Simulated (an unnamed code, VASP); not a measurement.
Cr: VASP beside the unnamed code

```
Cr
1.0
     2.71400   -0.05428    0.00000
    -1.40401    2.37753    0.00000
     0.00000    0.00000    4.41000
Cr
2
Direct
  0.66667 0.33333 0.75000
  0.33333 0.66667 0.25000
```

Alike in both runs: task single point; functional PBEsol; k mesh 10 × 9 × 5; occupations fermi-dirac, width 0.05 eV; collinear spin.

```csv
,VASP,unnamed code
version,VASP 6.6.1,unnamed code
potentials or method,"VASP PAW PBE potentials, release 64 (Cr_pv)",unnamed-code PAW
plane-wave cutoff (eV),520,420
valence electrons in the cell,24,28
```

```tsv
	VASP	unnamed code	unnamed code less VASP
gap on the k mesh at the Fermi level (eV)	none	none	-
rms of the force components (eV/Å)	0.055	0.058	+0.0030
net moment per atom (μB)	0.57	0.48	-0.088
size of the moment on the site where the two differ most (μB)	0.53	0.44	-0.089
```

VASP's potentials were made for PBE, not for PBEsol. Site moments also hang on the region over which each program counts them. Atom by atom the forces differ by 0.004 eV/Å (rms over components). A gap of «none» marks a metal or a gap that the smearing closes. VASP's potentials hold 24 valence electrons a cell and the unnamed code's 28, so a difference there can come from the potentials and not from the codes.

Noted on the unnamed code's run: the cell as given lies far from equilibrium.

Cost of the runs:

|  | VASP | unnamed code |
| --- | --- | --- |
| wall time | not given | 8.3 s |
| run on | 1 core | 2 threads |
| processor | AMD EPYC 9R45 (Zen 5) | Arm Neoverse V1 |
| launch command | `mpirun -np 1 vasp_std > vasp.out` | `dft run input.yaml --threads 2 --pin off --max-ram 5632MiB --backend cpu --events-out ev --progress --plain --runs-dir out` |

Each run was timed once on a shared host, so it is rough. A time includes anything else that the run computed. The unnamed code was a development build. These times show the scale of the cost.
